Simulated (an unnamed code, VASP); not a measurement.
# NbC4 in VASP and in the unnamed code

```xyz
5
Lattice="3.6361 0.0000 0.0000 -1.8180 3.1490 0.0000 0.0000 0.0000 7.1499" Properties=species:S:1:pos:R:3 pbc="T T T"
Nb    0.0000    0.0000    3.5750
C     0.0000    0.0000    0.5882
C     0.0000    0.0000    6.5618
C     0.0000    0.0000    2.0425
C     0.0000    0.0000    5.1074
```

Alike in both runs: task relaxation of cell and atoms; functional PBE; k mesh 6 × 6 × 4; occupations gaussian, width 0.1 eV; no spin polarisation.

|  | VASP | unnamed code |
| --- | --- | --- |
| version | VASP 6.6.1 | unnamed code |
| potentials or method | VASP PAW PBE potentials, release 64 (Nb_sv, C), cutoff 600 eV | scalar-relativistic, plane waves, PAW |
| valence electrons in the cell | 29 | 29 |

|  | VASP | unnamed code | unnamed code less VASP |
| --- | --- | --- | --- |
| gap on the k mesh at the Fermi level, each at its own relaxed structure (eV) | none | none | - |
| relaxed volume (Å³/atom) | 13.58 | 13.69 | +0.108 |
| relaxed cell length with the largest relative difference (Å) | 3.121 | 3.132 | +0.0115 |

A gap of «none» marks a metal or a gap that the smearing closes.

Noted on VASP's run: the volume moved by over 15 %.

Time and hardware:

|  | VASP | unnamed code |
| --- | --- | --- |
| wall time | not given | 41 s |
| run on | 1 core | 1 thread |
| processor | Intel Xeon 6975P-C (Granite Rapids) | Arm Neoverse N1 |
| launch command | `mpirun -np 1 vasp_std > vasp.out` | `dft run input.yaml --threads 1 --pin off --max-ram 2560MiB --backend cpu --events-out ev --progress --plain --runs-dir out` |

Each time is that of a single run on a host shared with other jobs, which can slow it. The unnamed code's time covers its whole relaxation, of 11 steps. The unnamed code was a development build. These times show the scale of the cost.
